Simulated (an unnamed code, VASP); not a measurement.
# Two plane-wave programs on PbSe

INCAR

```
SYSTEM = PbSe
PREC = Accurate ; ENCUT = 520
EDIFF = 1E-6 ; ISMEAR = 0
SIGMA = 0.01 ; LREAL = .False.
LASPH = .True. ; NELM = 80
ALGO = Normal ; ISIF = 2
LWAVE = .False. ; LCHARG = .False.
GGA = PS ; NBANDS = 17
```

File KPOINTS:

```
Automatic mesh
0
Gamma
  6 6 6
  0 0 0
```

The input POSCAR:

```
PbSe
1.0
    0.0000000000      3.0696893648      3.0696893648
    3.0696893648      0.0000000000      3.0696893648
    3.0696893648      3.0696893648      0.0000000000
Pb Se
1 1
Direct
    0.0000000000      0.0000000000      0.0000000000
    0.5000000000      0.5000000000      0.5000000000
```

Input for the unnamed code:

```yaml
crystal:
  lattice:
    - [0.0, 3.0696893648, 3.0696893648]
    - [3.0696893648, 0.0, 3.0696893648]
    - [3.0696893648, 3.0696893648, 0.0]
  atoms:
    - { symbol: Pb, position: [0.0, 0.0, 0.0] }
    - { symbol: Se, position: [0.5, 0.5, 0.5] }
kpoints:
  mp_grid: { grid: [6, 6, 6] }
hamiltonian:
  xc: pbesol
scf:
  occupations: { method: fixed }
  n_extra_bands: 4
output:
  forces: true
  stress: true
  eigenvalues: true
  write_density: true
  write_potential: true
  elf: true
  volumetric_format: npy
```

Alike in both runs: task single point; functional PBEsol; k mesh 6 × 6 × 6; no spin polarisation.

|  | VASP | unnamed code |
| --- | --- | --- |
| version | VASP 6.6.1 | unnamed code |
| potentials or method | VASP PAW PBE potentials, release 64 (Pb_d, Se) | plane waves, PAW |
| plane-wave cutoff (eV) | 520 | 420 |
| occupations | gaussian, width 0.01 eV | fixed |
| valence electrons in the cell | 20 | 30 |

|  | VASP | unnamed code | unnamed code less VASP |
| --- | --- | --- | --- |
| gap on the k mesh at the Fermi level (eV) | 0.23 | 0.23 | -0.003 |
| pressure (GPa) | -1.0 | -1.0 | +0.01 |

VASP's potentials were made for PBE, not for PBEsol. VASP's potentials hold 20 valence electrons a cell and the unnamed code's 30, so a difference there can come from the potentials and not from the codes.

Neither program's run includes spin-orbit coupling.

Cost of the runs:

- unnamed code: 1.3 s of wall time on 4 threads of an Arm Neoverse N1, started by `dft run input.yaml --threads 4 --pin off --max-ram 3686MiB --backend cpu --events-out ev --progress --plain --runs-dir out`.

Each time is that of a single run on a shared host, so it is rough. A time includes anything else that the run computed. The unnamed code was a development build.
